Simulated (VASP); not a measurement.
# InSb in VASP: a series of runs

InSb is run at these levels: PBE+D3(BJ); tasks: single point.

Program: VASP 6.6.1. These are calculated values, not measurements. Logs are shortened: lines on timing, memory, paths and dates and some standing lists are left out, and cuts for length are marked.

## Step 1: The cell of the first run

The cell holds a slab with vacuum, 4 atoms: a = 4.645 Å, b = 4.645 Å, c = 19.049 Å, α = 90.00°, β = 90.00°, γ = 120.00°.

## Step 2: Single point, PBE+D3(BJ) (layers slid over each other)

INCAR reads:

```
PREC = Accurate ; ENCUT = 400
EDIFF = 1E-6 ; ISMEAR = 0
SIGMA = 0.05 ; LREAL = F
LASPH = T ; NELM = 120
ALGO = Normal ; ISIF = 2
LWAVE = F ; LCHARG = F
LDIPOL = T ; IDIPOL = 3
DIPOL = 0.5 0.5 0.392 ; GGA = PE
IVDW = 12 ; NBANDS = 26
GGA_COMPAT = F ; NELMDL = -8
```

KPOINTS reads:

```
Automatic mesh
0
Gamma
  6 6 1
```

POSCAR reads:

```
InSb
1.0
    4.6453223757      0.0000000000      0.0000000000
   -2.3226611879      4.0229671861      0.0000000000
    0.0000000000      0.0000000000     19.0491149520
In Sb
2 2
Direct
    0.3333333333      0.6666666667      0.2768925217
    0.8888888889      1.4444444444      0.5485354558
    0.6666666667      0.3333333333      0.2362314476
    1.2222222222      1.1111111111      0.5078743816
```

Potentials or basis: VASP PAW PBE potentials, release 64 (In_d, Sb).

On the command line:

```
$ cat potpaw_PBE.64/In_d/POTCAR potpaw_PBE.64/Sb/POTCAR > POTCAR
$ mpirun -np 1 vasp_std > vasp.out
```

OUTCAR:

```text
PREC = Accurate
   ENCUT = 400
   EDIFF = 1E-6
   ISMEAR = 0
   LREAL = F
   LASPH = T
   NELM = 120
   ISIF = 2
   GGA = PE
   IVDW = 12
   NELMDL = -8
 IVDW          = 12

 ion  position               nearest neighbor table
   1  0.333  0.667  0.277-   3 2.79   3 2.79   3 2.79
   2  0.889  0.444  0.549-   4 2.79   4 2.79   4 2.79
   3  0.667  0.333  0.236-   1 2.79   1 2.79   1 2.79
   4  0.222  0.111  0.508-   2 2.79   2 2.79   2 2.79

  LATTYP: Found a hexagonal cell.
 ALAT       =     4.6453223757
 C/A-ratio  =     4.1007089307

  Lattice vectors:

 A1 = (   4.6453223757,   0.0000000000,   0.0000000000)
 A2 = (  -2.3226611879,   4.0229671861,   0.0000000000)
 A3 = (   0.0000000000,   0.0000000000,  19.0491149520)

Analysis of symmetry for initial positions (statically):
=====================================================================
 Subroutine PRICEL returns:
 Original cell was already a primitive cell.

 Routine SETGRP: Setting up the symmetry group for a
 hexagonal supercell.

 Subroutine GETGRP returns: Found  2 space group operations
 (whereof  2 operations were pure point group operations)
 out of a pool of 24 trial point group operations.

The static configuration has the point symmetry C_1h.

Analysis of symmetry for dynamics (positions and initial velocities):
=====================================================================
 Subroutine PRICEL returns:
 Original cell was already a primitive cell.

 Routine SETGRP: Setting up the symmetry group for a
 hexagonal supercell.

 Subroutine GETGRP returns: Found  2 space group operations
 (whereof  2 operations were pure point group operations)
 out of a pool of 24 trial point group operations.

The dynamic configuration has the point symmetry C_1h.

 Subroutine INISYM returns: Found  2 space group operations
 (whereof  2 operations are pure point group operations),
 and found     1 'primitive' translations

----------------------------------------------------------------------------------------

                                     Primitive cell

  volume of cell :     355.9895

  direct lattice vectors                    reciprocal lattice vectors
     4.645322376  0.000000000  0.000000000     0.215270313  0.124286373  0.000000000
    -2.322661188  4.022967186  0.000000000     0.000000000  0.248572746  0.000000000
     0.000000000  0.000000000 19.049114952     0.000000000  0.000000000  0.052495877

  length of vectors
     4.645322376  4.645322376 19.049114952     0.248572746  0.248572746  0.052495877

  position of ions in fractional coordinates (direct lattice)
     0.333333333  0.666666667  0.276892522
     0.888888889  0.444444444  0.548535456
     0.666666667  0.333333333  0.236231448
     0.222222222  0.111111111  0.507874382

  ion indices of the primitive-cell ions
   primitive index   ion index
                 1           1
                 2           2
                 3           3
                 4           4

----------------------------------------------------------------------------------------

 KPOINTS: Automatic mesh

Automatic generation of k-mesh.
 Grid dimensions read from file:
 generate k-points for:    6    6    1

 Generating k-lattice:

  Cartesian coordinates                     Fractional coordinates (reciprocal lattice)
     0.035878385  0.020714395  0.000000000     0.166666667  0.000000000  0.000000000
     0.000000000  0.041428791  0.000000000     0.000000000  0.166666667  0.000000000
     0.000000000  0.000000000  0.052495877     0.000000000  0.000000000  1.000000000

  Length of vectors
     0.041428791  0.041428791  0.052495877

  Shift w.r.t. Gamma in fractional coordinates (k-lattice)
     0.000000000  0.000000000  0.000000000

 Subroutine IBZKPT returns following result:
 ===========================================

 Found     13 irreducible k-points:

 Following reciprocal coordinates:
            Coordinates               Weight
  0.000000  0.000000  0.000000      1.000000
  0.166667 -0.000000  0.000000      2.000000
  0.000000  0.166667  0.000000      4.000000
  0.333333  0.000000  0.000000      2.000000
  0.000000  0.333333  0.000000      4.000000
  0.500000 -0.000000  0.000000      1.000000
  0.000000  0.500000  0.000000      2.000000
  0.166667  0.166667  0.000000      4.000000
 -0.166667  0.333333  0.000000      2.000000
  0.333333  0.166667  0.000000      4.000000
 -0.166667  0.500000  0.000000      4.000000
  0.500000  0.333333  0.000000      4.000000
  0.333333  0.333333  0.000000      2.000000
   k-points           NKPTS =     13   k-points in BZ     NKDIM =     13   number of bands    NBANDS=     26
   number of dos      NEDOS =    301   number of ions     NIONS =      4
   total plane-waves  NPLWV = 113400
   dimension x,y,z NGX =    30 NGY =   30 NGZ =  126
   dimension x,y,z NGXF=    60 NGYF=   60 NGZF=  252
   ions per type =               2   2
   NGX,Y,Z   is equivalent  to a cutoff of  10.74, 10.74, 11.00 a.u.
   NGXF,Y,Z  is equivalent  to a cutoff of  21.47, 21.47, 21.99 a.u.
 SYSTEM =  unknown system
   PREC   = accura    normal or accurate (medium, high low for compatibility)
   ISTART =      0    job   : 0-new  1-cont  2-samecut
   ICHARG =      2    charge: 1-file 2-atom 10-const
   ISPIN  =      1    spin polarized calculation?
   LNONCOLLINEAR =      F non collinear calculations
   LSORBIT =      F    spin-orbit coupling
   LASPH  =      T    aspherical Exc in radial PAW
   ENCUT  =  400.0 eV  29.40 Ry    5.42 a.u.   7.58  7.58 31.06*2*pi/ulx,y,z
   NELM   =    120;   NELMIN=  2; NELMDL= -8     # of ELM steps
   EDIFF  = 0.1E-05   stopping-criterion for ELM
   LREAL  =      F    real-space projection
   EDIFFG = 0.1E-04   stopping-criterion for IOM
   NSW    =      0    number of steps for IOM
   IBRION =     -1    ionic relax: 0-MD 1-quasi-New 2-CG
   NFREE  =      0    steps in history (QN), initial steepest desc. (CG)
   ISIF   =      2    stress and relaxation
   ISYM   =      2    0-nonsym 1-usesym 2-fastsym
   POTIM  = 0.5000    time-step for ionic-motion
   TEBEG  =    0.0;   TEEND  =   0.0 temperature during run
   PSTRESS=    0.0 pullay stress
   NELECT =      36.0000    total number of electrons
   NUPDOWN=      -1.0000    fix difference up-down
   EMIN   =  10.00;   EMAX   =-10.00  energy-range for DOS
   EFERMI =   0.00;   METHOD = LEGACY
   ISMEAR =     0;   SIGMA  =   0.05  broadening in eV -4-tet -1-fermi 0-gaus
   EFERMI_NEDOS =   21; number of points for ismear=-14 and -15
   IALGO  =     38    algorithm
   IMIX   =      4    mixing-type and parameters
     AMIX     =   0.40;   BMIX     =  1.00
     AMIX_MAG =   1.60;   BMIX_MAG =  1.00
  volume/ion in A,a.u.               =      89.00       600.58
  Fermi-wavevector in a.u.,A,eV,Ry     =   0.762717  1.441326  7.915010  0.581737
  Thomas-Fermi vector in A             =   1.862240
   LORBIT       =      0    0 simple, 1 ext, 2 COOP (PROOUT), +10 PAW based schemes
   GGA     = PE    functional components
   LHFCALC =     F    Hartree Fock is set to
   AEXX    =    0.0000 exact exchange contribution
   IVDW    =    12    specifies the selected vdW correction
   LEPSILON=     F    determine dielectric tensor
   LRPA    =     F    only Hartree local field effects (RPA)
 non-spin polarized calculation
 Gauss-broadening in eV      SIGMA  =   0.05
  energy-cutoff  :      400.00
  volume of cell :      355.99
 maximum number of plane-waves:      6493
   NGX = 15   NGY = 15   NGZ = 63

 number of electron      36.0000007 magnetization

 dipolmoment           0.000000      0.000000     -0.131974 electrons x Angstroem

 Free energy of the ion-electron system (eV)
  ---------------------------------------------------
  ext. energy  EPLUGINS =         0.00000000
  ---------------------------------------------------
  free energy    TOTEN  =       -12.38744416 eV

  energy without entropy =      -12.38726398  energy(sigma->0) =      -12.38735407

 E-fermi :  -0.8104     XC(G=0):  -4.2386

 val. band max:       -0.8941894247   @ k =   0.0000   0.0000   0.0000
 cond. band min:      -0.7360669038   @ k =   0.0000   0.0000   0.0000
 fundamental gap:      0.1581225208
 Fermi energy:        -0.8104127819

 k-point     1 :       0.0000    0.0000    0.0000
  band No.  band energies     occupation
      1     -15.7123      2.00000
      2     -15.6482      2.00000
      3     -15.6479      2.00000
      4     -15.5727      2.00000
      5     -15.5722      2.00000
      6     -15.1228      2.00000
[... 18 lines left out ...]
     25       3.2239      0.00000
     26       3.2375      0.00000

 k-point     2 :       0.1667   -0.0000    0.0000
  band No.  band energies     occupation
      1     -15.7075      2.00000
      2     -15.6539      2.00000
      3     -15.6473      2.00000
      4     -15.5754      2.00000
      5     -15.5664      2.00000
      6     -15.1181      2.00000
[... 18 lines left out ...]
     25       3.3552      0.00000
     26       3.4712      0.00000

 k-point     3 :       0.0000    0.1667    0.0000
  band No.  band energies     occupation
      1     -15.7076      2.00000
      2     -15.6540      2.00000
      3     -15.6471      2.00000
      4     -15.5751      2.00000
      5     -15.5667      2.00000
      6     -15.1180      2.00000
[... 253 lines left out ...]
 k-point    12 :       0.5000    0.3333    0.0000
  band No.  band energies     occupation
      1     -15.6949      2.00000
      2     -15.6682      2.00000
      3     -15.6475      2.00000
      4     -15.5815      2.00000
      5     -15.5501      2.00000
      6     -15.1053      2.00000
[... 18 lines left out ...]
     25       4.2899      0.00000
     26       4.7189      0.00000

 k-point    13 :       0.3333    0.3333    0.0000
  band No.  band energies     occupation
      1     -15.6893      2.00000
      2     -15.6718      2.00000
      3     -15.6490      2.00000
      4     -15.5810      2.00000
      5     -15.5498      2.00000
      6     -15.0998      2.00000
[... 18 lines left out ...]
     25       4.3378      0.00000
     26       4.7001      0.00000

------------------------ aborting loop because EDIFF is reached ----------------------------------------

 vacuum level on the upper side and lower side of the slab       (xc-potential included)        -0.652         0.560

 Edisp (eV)   -0.71454

 E8    (eV) :    -0.3512

  FORCE on cell =-STRESS in cart. coord.  units (eV):
  Direction    XX          YY          ZZ          XY          YZ          ZX
  --------------------------------------------------------------------------------------
  -------------------------------------------------------------------------------------
  Total      -0.12532    -0.16227    -0.61434     0.03200    -0.01887    -0.03269
  in kB      -0.56404    -0.73033    -2.76491     0.14401    -0.08495    -0.14714
  external pressure =       -1.35 kB  Pullay stress =        0.00 kB

 VOLUME and BASIS-vectors are now :
 -----------------------------------------------------------------------------
  energy-cutoff  :      400.00
  volume of cell :      355.99
      direct lattice vectors                 reciprocal lattice vectors
     4.645322376  0.000000000  0.000000000     0.215270313  0.124286373  0.000000000
    -2.322661188  4.022967186  0.000000000     0.000000000  0.248572746  0.000000000
     0.000000000  0.000000000 19.049114952     0.000000000  0.000000000  0.052495877

 POSITION                                       TOTAL-FORCE (eV/Angst)
 -----------------------------------------------------------------------------------
     -0.00000      2.68198      5.27456        -0.005801     -0.003349      0.107576
      3.09688      1.78799     10.44911         0.001036      0.000598     -0.013801
      2.32266      1.34099      4.50000         0.011429      0.006599      0.016492
      0.77422      0.44700      9.67456        -0.006664     -0.003848     -0.110267
 -----------------------------------------------------------------------------------
    total drift:                               -0.000509     -0.000296     -0.000718

  FREE ENERGIE OF THE ION-ELECTRON SYSTEM (eV)
  ---------------------------------------------------
  free  energy   TOTEN  =       -13.1019831084 eV

  energy  without entropy=      -13.1018029330  energy(sigma->0) =      -13.10189302

 vacuum level on the upper side and lower side of the slab         2.875         4.155
```

It took 2.9 min on 1 thread of Intel Xeon 8481C, shared host; peak memory 0.37 GiB.

Results:

```yaml
Free_energy: -13.1020 eV
Largest_force: 0.111 eV/Å
Band_gap_on_the_k_mesh: 0.16 eV
Dispersion_energy_per_atom: -0.179 eV
```

Forces on the atoms (eV/Å):
```
In  -0.006 -0.003  0.108
In   0.001  0.001 -0.014
Sb   0.011  0.007  0.016
Sb  -0.007 -0.004 -0.110
```

Levels at points of the mesh, in eV from the valence-band top:
```
           k point  band 16  band 17  band 18  band 19  band 20  band 21
(0.00, 0.00, 0.00)    -0.59     0.00     0.00     0.16     0.74     2.18
(0.50, 0.00, 0.00)    -1.16    -1.15    -0.55     0.67     1.29     1.77
(0.00, 0.50, 0.00)    -1.19    -1.14    -0.49     0.59     1.35     1.74
```

Caveat: the cell differs from its parent crystal (layers slid over each other); semilocal functionals underestimate gaps, and a narrow one can read as zero; spin-orbit coupling is left out, which moves the levels of the heavy elements.

## Step 3: Single point, PBE+D3(BJ)

INCAR reads:

```
PREC = Accurate
ENCUT = 400
EDIFF = 1E-6
ISMEAR = -1
SIGMA = 0.05
LREAL = False
LASPH = True
NELM = 120
ALGO = Normal
ISIF = 2
LWAVE = False
LCHARG = False
LDIPOL = True
IDIPOL = 3
DIPOL = 0.5 0.5 0.392
GGA = PE
IVDW = 12
NBANDS = 26
GGA_COMPAT = False
NELMDL = -8
```

KPOINTS reads:

```
regular mesh
0
Gamma
  6 6 1
```

POSCAR reads:

```
InSb
1.0
    4.6453223757      0.0000000000      0.0000000000
   -2.3226611879      4.0229671861      0.0000000000
    0.0000000000      0.0000000000     19.0491149520
In Sb
2 2
Direct
    0.3333333333      0.6666666667      0.2768925217
    0.2222222222      1.1111111111      0.5485354558
    0.6666666667      0.3333333333      0.2362314476
    0.5555555556      0.7777777778      0.5078743816
```

Potentials or basis: VASP PAW PBE potentials, release 64 (In_d, Sb).

On the command line:

```
$ cat potpaw_PBE.64/In_d/POTCAR potpaw_PBE.64/Sb/POTCAR > POTCAR
$ mpirun -np 1 vasp_std > vasp.out
```

Run time: 2.7 min. Hardware: 1 thread of Intel Xeon (Emerald Rapids), shared host; peak memory 0.37 GiB.

The run converged. Its results:

| Item | Value |
| --- | --- |
| Free energy | -13.1302 eV |
| Largest force | 0.184 eV/Å |
| Band gap on the k mesh | 0.16 eV |
| Dispersion energy per atom | -0.178 eV |

Forces in eV/Å, atoms in the order of the input:
```
In   0.013  0.007  0.184
In   0.012  0.007 -0.054
Sb   0.009  0.005 -0.007
Sb  -0.034 -0.020 -0.122
```

Levels at points of the mesh, in eV from the valence-band top:
| k point | band 16 | band 17 | band 18 | band 19 | band 20 | band 21 |
| --- | --- | --- | --- | --- | --- | --- |
| (0.00, 0.00, 0.00) | -0.60 | 0.00 | 0.00 | 0.16 | 0.74 | 2.14 |
| (0.50, 0.00, 0.00) | -1.24 | -1.16 | -0.46 | 0.68 | 1.30 | 1.73 |
| (0.00, 0.50, 0.00) | -1.20 | -1.14 | -0.55 | 0.65 | 1.37 | 1.73 |

Caveat: semilocal functionals underestimate gaps, and a narrow one can read as zero; spin-orbit coupling is left out, which moves the levels of the heavy elements.

## Step 4: Single point, PBE+D3(BJ) (layers slid over each other)

INCAR reads:

```
ALGO = Normal
DIPOL = 0.5 0.5 0.392
EDIFF = 1E-6
ENCUT = 400
GGA = PE
GGA_COMPAT = F
IDIPOL = 3
ISIF = 2
ISMEAR = 0
IVDW = 12
LASPH = T
LCHARG = F
LDIPOL = T
LREAL = F
LWAVE = F
NBANDS = 26
NELM = 120
NELMDL = -8
PREC = Accurate
SIGMA = 0.05
```

KPOINTS reads:

```
k-points
0
Gamma
  6 6 1
```

POSCAR reads:

```
InSb
1.0
    4.6453223757      0.0000000000      0.0000000000
   -2.3226611879      4.0229671861      0.0000000000
    0.0000000000      0.0000000000     19.0491149520
In Sb
2 2
Direct
    0.3333333333      0.6666666667      0.2768925217
    0.4444444444      1.8888888889      0.5485354558
    0.6666666667      0.3333333333      0.2362314476
    0.7777777778      1.5555555556      0.5078743816
```

On the command line:

```
$ cat potpaw_PBE.64/In_d/POTCAR potpaw_PBE.64/Sb/POTCAR > POTCAR
$ mpirun -np 1 vasp_std > vasp.out
```

Run time: 2.3 min. Hardware: 1 thread of Intel Xeon 8481C, shared host; peak memory 0.36 GiB.

Results (log left out):

- Free energy: -13.0910 eV
- Largest force: 0.107 eV/Å
- Band gap on the k mesh: 0.15 eV
- Dispersion energy per atom: -0.179 eV

Forces in eV/Å, atoms in the order of the input:
```
In   0.000  0.004  0.095
In   0.000 -0.006  0.005
Sb   0.000 -0.020  0.005
Sb   0.000  0.022 -0.105
```

Levels at points of the mesh, in eV from the valence-band top:
```csv
k point,band 15,band 16,band 17,band 18,band 19,band 20,band 21,band 22
"(0.00, 0.00, 0.00)",-0.60,-0.60,0.00,0.00,0.15,0.74,2.19,3.35
"(0.50, 0.00, 0.00)",-1.76,-1.21,-1.15,-0.47,0.59,1.32,1.75,2.35
"(0.00, 0.50, 0.00)",-1.76,-1.19,-1.16,-0.50,0.71,1.22,1.78,2.36
```

Caveat: the cell differs from its parent crystal (layers slid over each other); semilocal functionals underestimate gaps, and a narrow one can read as zero; spin-orbit coupling is left out, which moves the levels of the heavy elements.

## Step 5: Single point, PBE+D3(BJ) (layers slid over each other)

INCAR reads:

```
  PREC = Accurate
  ENCUT = 400
  EDIFF = 1E-6
  ISMEAR = 0
  SIGMA = 0.05
  LREAL = F
  LASPH = T
  NELM = 120
  ALGO = Normal
  ISIF = 2
  LWAVE = F
  LCHARG = T
  LDIPOL = T
  IDIPOL = 3
  DIPOL = 0.5 0.5 0.392
  GGA = PE
  IVDW = 12
  LELF = T
  LVHAR = T
  LVACPOTAV = T
  NBANDS = 26
  GGA_COMPAT = F
  NELMDL = -8
```

KPOINTS reads:

```
Automatic mesh
0
Gamma
  6 6 1
```

POSCAR reads:

```
InSb
1.0
    4.6453223757      0.0000000000      0.0000000000
   -2.3226611879      4.0229671861      0.0000000000
    0.0000000000      0.0000000000     19.0491149520
In Sb
2 2
Direct
    0.3333333333      0.6666666667      0.2768925217
    0.4444444444      1.2222222222      0.5485354558
    0.6666666667      0.3333333333      0.2362314476
    0.7777777778      0.8888888889      0.5078743816
```

On the command line:

```
$ cat potpaw_PBE.64/In_d/POTCAR potpaw_PBE.64/Sb/POTCAR > POTCAR
$ mpirun -np 1 vasp_std > vasp.out
```

It took 2.4 min on 1 thread of Intel Xeon (Emerald Rapids), shared host; peak memory 0.37 GiB.

Results (log left out):

```yaml
Free_energy: -13.1088 eV
Largest_force: 0.122 eV/Å
Band_gap_on_the_k_mesh: 0.14 eV
Dispersion_energy_per_atom: -0.179 eV
```

Forces on the atoms (eV/Å):
```
In   0.011  0.006  0.121
In   0.008  0.005 -0.021
Sb   0.001  0.001  0.017
Sb  -0.021 -0.012 -0.117
```

Levels at points of the mesh, in eV from the valence-band top:
```tsv
k point	band 15	band 16	band 17	band 18	band 19	band 20	band 21	band 22
(0.00, 0.00, 0.00)	-0.62	-0.61	0.00	0.00	0.14	0.74	2.15	3.35
(0.50, 0.00, 0.00)	-1.77	-1.22	-1.16	-0.46	0.60	1.32	1.72	2.36
(0.00, 0.50, 0.00)	-1.78	-1.19	-1.14	-0.55	0.61	1.35	1.72	2.40
```

Caveat: the cell differs from its parent crystal (layers slid over each other); semilocal functionals underestimate gaps, and a narrow one can read as zero; spin-orbit coupling is left out, which moves the levels of the heavy elements.

## Step 6: Summary

```tsv
cell	smearing	gap on the mesh (eV)	largest force (eV/Å)
as given, atomic positions A	gaussian 0.05 eV	0.16	0.11
as given, atomic positions B	fermi-dirac 0.05 eV	0.16	0.18
as given, atomic positions C	gaussian 0.05 eV	0.15	0.11
as given, atomic positions D	gaussian 0.05 eV	0.14	0.12
```

Alike in all rows: task single point; level PBE+D3(BJ); potentials or basis VASP PAW PBE potentials, release 64 (In_d, Sb); no spin polarisation; k mesh 6 × 6 × 1; cutoff (eV) 400.

Caveats: semilocal functionals underestimate gaps, and a narrow one can read as zero; spin-orbit coupling is left out, which moves the levels of the heavy elements.

Absolute energies hang on the potentials; compare differences alone.
